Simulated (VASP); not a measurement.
# CsCl in VASP: a series of runs

CsCl is run at these levels: LDA; tasks: single point.

Program: VASP 6.6.1. These are calculated values, not measurements. Logs are shortened: lines on timing, memory, paths and dates and some standing lists are left out, and cuts for length are marked.

### 1 The cell of the first run

It takes space group R-3m (No. 166, trigonal). The conventional cell has a = 5.627 Å, b = 5.627 Å, c = 6.841 Å, α = 90.00°, β = 90.00°, γ = 120.00°. Within 4.5 Å of Cs (site symmetry -3m) lie 8 Cl at 3.42 to 3.44 Å and 6 Cs at 3.97 Å. Within 4.5 Å of Cl (site symmetry -3m) lie 8 Cs at 3.42 to 3.44 Å and 6 Cl at 3.97 Å.

### 2 Single point, LDA, non-collinear spin, zero start, spin-orbit coupling (equal xy, yz and zx engineering shears of -0.5 %)

The input, INCAR:

```
  PREC = Accurate
  ENCUT = 500
  EDIFF = 1E-6
  ISMEAR = 0
  SIGMA = 0.01
  LREAL = False
  LASPH = True
  NELM = 200
  ALGO = Normal
  ISIF = 2
  LWAVE = False
  LCHARG = True
  MAGMOM = 0 0 0 0 0 0
  LORBIT = 11
  LSORBIT = True
  GGA_COMPAT = False
  LORBMOM = True
  GGA = CA
  LVHAR = True
  NBANDS = 28
```

The input, KPOINTS:

```
Automatic mesh
0
Gamma
  6 6 6
```

The input, POSCAR:

```
CsCl
1.0
    3.9692272329     -0.0099230681     -0.0099230681
   -0.0099230681      3.9692272329     -0.0099230681
   -0.0099230681     -0.0099230681      3.9692272329
Cs Cl
1 1
Direct
    0.0000000000      0.0000000000      0.0000000000
    0.5000000000      0.5000000000      0.5000000000
```

Potentials or basis: VASP PAW LDA potentials, release 64 (Cs_sv, Cl).

Command:

```console
$ cat potpaw_LDA.64/Cs_sv/POTCAR potpaw_LDA.64/Cl/POTCAR > POTCAR
$ mpirun -np 1 vasp_ncl > vasp.out
```

OUTCAR:

```text
PREC = Accurate
   ENCUT = 500
   EDIFF = 1E-6
   ISMEAR = 0
   LREAL = False
   LASPH = True
   NELM = 200
   ISIF = 2
   LORBIT = 11
   LSORBIT = True
   GGA = CA

 ion  position               nearest neighbor table
   1  0.000  0.000  0.000-
   2  0.500  0.500  0.500-

  LATTYP: Found a trigonal (rhomboedric) cell.
 ALAT       =     3.9692520405
 COS(alpha) =    -0.0049936876

  Lattice vectors:

 A1 = (   3.9692272329,  -0.0099230681,  -0.0099230681)
 A2 = (  -0.0099230681,   3.9692272329,  -0.0099230681)
 A3 = (  -0.0099230681,  -0.0099230681,   3.9692272329)

Analysis of symmetry for initial positions (statically):
=====================================================================
 Subroutine PRICEL returns:
 Original cell was already a primitive cell.

 Routine SETGRP: Setting up the symmetry group for a
 trigonal (rhombohedral) supercell.

 Subroutine GETGRP returns: Found 12 space group operations
 (whereof 12 operations were pure point group operations)
 out of a pool of 12 trial point group operations.

The static configuration has the point symmetry D_3d.

Analysis of symmetry for dynamics (positions and initial velocities):
=====================================================================
 Subroutine PRICEL returns:
 Original cell was already a primitive cell.

 Routine SETGRP: Setting up the symmetry group for a
 trigonal (rhombohedral) supercell.

 Subroutine GETGRP returns: Found 12 space group operations
 (whereof 12 operations were pure point group operations)
 out of a pool of 12 trial point group operations.

The dynamic configuration has the point symmetry D_3d.

Analysis of structural, dynamic, and magnetic symmetry:
=====================================================================
 Subroutine PRICEL returns:
 Original cell was already a primitive cell.

 Routine SETGRP: Setting up the symmetry group for a
 trigonal (rhombohedral) supercell.

 Subroutine GETGRP returns: Found 12 space group operations
 (whereof 12 operations were pure point group operations)
 out of a pool of 12 trial point group operations.

The overall configuration has the point symmetry D_3d.

 Subroutine INISYM returns: Found 12 space group operations
 (whereof 12 operations are pure point group operations),
 and found     1 'primitive' translations

----------------------------------------------------------------------------------------

                                     Primitive cell

  volume of cell :      62.5331

  direct lattice vectors                    reciprocal lattice vectors
     3.969227233 -0.009923068 -0.009923068     0.251941366  0.000631432  0.000631432
    -0.009923068  3.969227233 -0.009923068     0.000631432  0.251941366  0.000631432
    -0.009923068 -0.009923068  3.969227233     0.000631432  0.000631432  0.251941366

  length of vectors
     3.969252040  3.969252040  3.969252040     0.251942949  0.251942949  0.251942949

  position of ions in fractional coordinates (direct lattice)
     0.000000000  0.000000000  0.000000000
     0.500000000  0.500000000  0.500000000

  ion indices of the primitive-cell ions
   primitive index   ion index
                 1           1
                 2           2

----------------------------------------------------------------------------------------

 KPOINTS: Automatic mesh

Automatic generation of k-mesh.
 Grid dimensions read from file:
 generate k-points for:    6    6    6

 Generating k-lattice:

  Cartesian coordinates                     Fractional coordinates (reciprocal lattice)
     0.041990228  0.000105239  0.000105239     0.166666667 -0.000000000  0.000000000
[... 96 lines left out ...]

 number of electron      15.9999994 magnetization      -0.0000000     -0.0000000     -0.0000000

 number of electron      15.9999994 magnetization       0.0000000      0.0000000      0.0000000

 number of electron      15.9999994 magnetization      -0.0000000      0.0000000     -0.0000000

 Free energy of the ion-electron system (eV)
  ---------------------------------------------------
  ext. energy  EPLUGINS =         0.00000000
  ---------------------------------------------------
  free energy    TOTEN  =        -7.45896707 eV

  energy without entropy =       -7.45896707  energy(sigma->0) =       -7.45896707

 E-fermi :   0.4290     XC(G=0):  -9.1214

 val. band max:        0.3073846258   @ k =   0.0000   0.0000   0.0000
 cond. band min:       5.1750105563   @ k =   0.0000   0.0000   0.0000
 fundamental gap:      4.8676259304
 Fermi energy:         0.4289726852

 k-point     1 :       0.0000    0.0000    0.0000
  band No.  band energies     occupation
      1     -19.0424      1.00000
      2     -19.0424      1.00000
      3     -12.0531      1.00000
      4     -12.0531      1.00000
      5      -6.5186      1.00000
      6      -6.5186      1.00000
[... 733 lines left out ...]
     27      11.7658      0.00000
     28      11.7658      0.00000

 [... further k-points ...]

------------------------ aborting loop because EDIFF is reached ----------------------------------------

  FORCE on cell =-STRESS in cart. coord.  units (eV):
  Direction    XX          YY          ZZ          XY          YZ          ZX
  --------------------------------------------------------------------------------------
  -------------------------------------------------------------------------------------
  Total        0.0385200      0.0385200      0.0385200      0.0289305      0.0289305      0.0289305
  in kB        0.9869307      0.9869307      0.9869307      0.7412366      0.7412366      0.7412366
  external PRESSURE =       0.9869307 kB  Pullay stress =       0.0000000 kB

 VOLUME and BASIS-vectors are now :
 -----------------------------------------------------------------------------
  energy-cutoff  :      500.00
  volume of cell :       62.53
      direct lattice vectors                 reciprocal lattice vectors
     3.969227233 -0.009923068 -0.009923068     0.251941366  0.000631432  0.000631432
    -0.009923068  3.969227233 -0.009923068     0.000631432  0.251941366  0.000631432
    -0.009923068 -0.009923068  3.969227233     0.000631432  0.000631432  0.251941366

 POSITION                                       TOTAL-FORCE (eV/Angst)
 -----------------------------------------------------------------------------------
      0.00000      0.00000      0.00000         0.000000      0.000000      0.000000
      1.97469      1.97469      1.97469        -0.000000     -0.000000      0.000000
 -----------------------------------------------------------------------------------
    total drift:                                0.000000      0.000000      0.000000

  FREE ENERGIE OF THE ION-ELECTRON SYSTEM (eV)
  ---------------------------------------------------
  free  energy   TOTEN  =        -7.4589670658 eV

  energy  without entropy=       -7.4589670658  energy(sigma->0) =       -7.45896707

 orbital moment (x)

 # of ion     p       d       tot
 ----------------------------------------
  1         0.000  -0.000   0.000
  2         0.000   0.000   0.000
 ----------------------------------------
            0.000  -0.000   0.000

 orbital moment (y)

 # of ion     p       d       tot
 ----------------------------------------
  1         0.000   0.000   0.000
  2        -0.000   0.000  -0.000
 ----------------------------------------
            0.000   0.000   0.000

 orbital moment (z)

 # of ion     p       d       tot
 ----------------------------------------
  1        -0.000   0.000  -0.000
  2         0.000   0.000   0.000
 ----------------------------------------
           -0.000   0.000  -0.000

 Spin-Orbit-Coupling matrix elements

 Ion:    1  E_soc:     -0.2966644
 l=   1
     0.0000000    -0.0494128    -0.0494128
    -0.0494128     0.0000000    -0.0494128
    -0.0494128    -0.0494128     0.0000000
 l=   2
     0.0000000    -0.0000115     0.0000000    -0.0000115    -0.0000198
    -0.0000115     0.0000000    -0.0000148    -0.0000115    -0.0000049
     0.0000000    -0.0000148     0.0000000    -0.0000148     0.0000000
    -0.0000115    -0.0000115    -0.0000148     0.0000000    -0.0000049
    -0.0000198    -0.0000049     0.0000000    -0.0000049     0.0000000
 l=   3
     0.0000000     0.0000000     0.0000000     0.0000000     0.0000000     0.0000000     0.0000000
     0.0000000     0.0000000     0.0000000     0.0000000     0.0000000     0.0000000     0.0000000
     0.0000000     0.0000000     0.0000000     0.0000000     0.0000000     0.0000000     0.0000000
     0.0000000     0.0000000     0.0000000     0.0000000     0.0000000     0.0000000     0.0000000
     0.0000000     0.0000000     0.0000000     0.0000000     0.0000000     0.0000000     0.0000000
     0.0000000     0.0000000     0.0000000     0.0000000     0.0000000     0.0000000     0.0000000
     0.0000000     0.0000000     0.0000000     0.0000000     0.0000000     0.0000000     0.0000000

 Ion:    2  E_soc:     -0.0034190
 l=   1
     0.0000000    -0.0005698    -0.0005698
    -0.0005698     0.0000000    -0.0005698
    -0.0005698    -0.0005698     0.0000000
 l=   2
     0.0000000     0.0000000     0.0000000     0.0000000     0.0000000
     0.0000000     0.0000000     0.0000000     0.0000000     0.0000000
     0.0000000     0.0000000     0.0000000     0.0000000     0.0000000
     0.0000000     0.0000000     0.0000000     0.0000000     0.0000000
     0.0000000     0.0000000     0.0000000     0.0000000     0.0000000
 l=   3
     0.0000000     0.0000000     0.0000000     0.0000000     0.0000000     0.0000000     0.0000000
     0.0000000     0.0000000     0.0000000     0.0000000     0.0000000     0.0000000     0.0000000
     0.0000000     0.0000000     0.0000000     0.0000000     0.0000000     0.0000000     0.0000000
     0.0000000     0.0000000     0.0000000     0.0000000     0.0000000     0.0000000     0.0000000
     0.0000000     0.0000000     0.0000000     0.0000000     0.0000000     0.0000000     0.0000000
     0.0000000     0.0000000     0.0000000     0.0000000     0.0000000     0.0000000     0.0000000
     0.0000000     0.0000000     0.0000000     0.0000000     0.0000000     0.0000000     0.0000000

 total charge

# of ion       s       p       d       tot
------------------------------------------
    1        1.832   4.680   0.046   6.558
    2        1.588   3.531   0.000   5.119
--------------------------------------------------
tot          3.420   8.211   0.046  11.677

 magnetization (x)

# of ion       s       p       d       tot
------------------------------------------
    1        0.000   0.000   0.000   0.000
    2       -0.000   0.000   0.000  -0.000
--------------------------------------------------
tot         -0.000   0.000   0.000  -0.000

 magnetization (y)

# of ion       s       p       d       tot
------------------------------------------
    1        0.000   0.000  -0.000   0.000
    2        0.000   0.000   0.000   0.000
--------------------------------------------------
tot          0.000   0.000  -0.000   0.000

 magnetization (z)

# of ion       s       p       d       tot
------------------------------------------
    1       -0.000   0.000   0.000  -0.000
    2       -0.000   0.000   0.000  -0.000
--------------------------------------------------
tot         -0.000   0.000   0.000  -0.000
```

Wall time 66 s (1 thread of Intel Xeon 6975P-C (Granite Rapids), shared host); peak memory 0.26 GiB.

Results:

```
Free energy                                           : -7.4590 eV
Pressure                                              : 0.1 GPa
Net moment                                            : 0.00 μB per cell
Valence electrons inside the program's atomic spheres : Cs 6.56; Cl 5.12
```

Moments on the atoms (μB; x, y, z):
```
Cs  0.00 0.00 0.00
Cl  0.00 0.00 0.00
```

Caveat: the cell differs from its parent crystal (equal xy, yz and zx engineering shears of -0.5 %).

### 3 Single point, LDA, non-collinear spin, zero start, spin-orbit coupling (equal xy, yz and zx engineering shears of +0.5 %)

The input, INCAR:

```
PREC = Accurate ; ENCUT = 500
EDIFF = 1E-6 ; ISMEAR = 0
SIGMA = 0.01 ; LREAL = F
LASPH = T ; NELM = 200
ALGO = Normal ; ISIF = 2
LWAVE = F ; LCHARG = F
MAGMOM = 0 0 0 0 0 0 ; LORBIT = 11
LSORBIT = T ; GGA_COMPAT = F
LORBMOM = T ; NBANDS = 28
```

The input, KPOINTS:

```
regular mesh
0
Gamma
  6 6 6
```

The input, POSCAR:

```
CsCl
1.0
    3.9692272329      0.0099230681      0.0099230681
    0.0099230681      3.9692272329      0.0099230681
    0.0099230681      0.0099230681      3.9692272329
Cs Cl
1 1
Direct
    0.0000000000      0.0000000000      0.0000000000
    0.5000000000      0.5000000000      0.5000000000
```

Potentials or basis: VASP PAW LDA potentials, release 64 (Cs_sv, Cl).

Command:

```console
$ cat potpaw_LDA.64/Cs_sv/POTCAR potpaw_LDA.64/Cl/POTCAR > POTCAR
$ mpirun -np 1 vasp_ncl > vasp.out
```

Wall time 56 s (1 thread of Intel Xeon 6975P-C (Granite Rapids), shared host); peak memory 0.27 GiB.

Results (log left out):

```
Free energy                                           : -7.4590 eV
Pressure                                              : 0.1 GPa
Net moment                                            : 0.00 μB per cell
Valence electrons inside the program's atomic spheres : Cs 6.56; Cl 5.12
```

Stress tensor (GPa, compression positive):
```
 0.10 -0.07 -0.07
-0.07  0.10 -0.07
-0.07 -0.07  0.10
```

Moments on the atoms (μB; x, y, z):
```
Cs  0.00 0.00 0.00
Cl  0.00 0.00 0.00
```

Caveat: the cell differs from its parent crystal (equal xy, yz and zx engineering shears of +0.5 %).

(Part 1 of 2 ends here.)
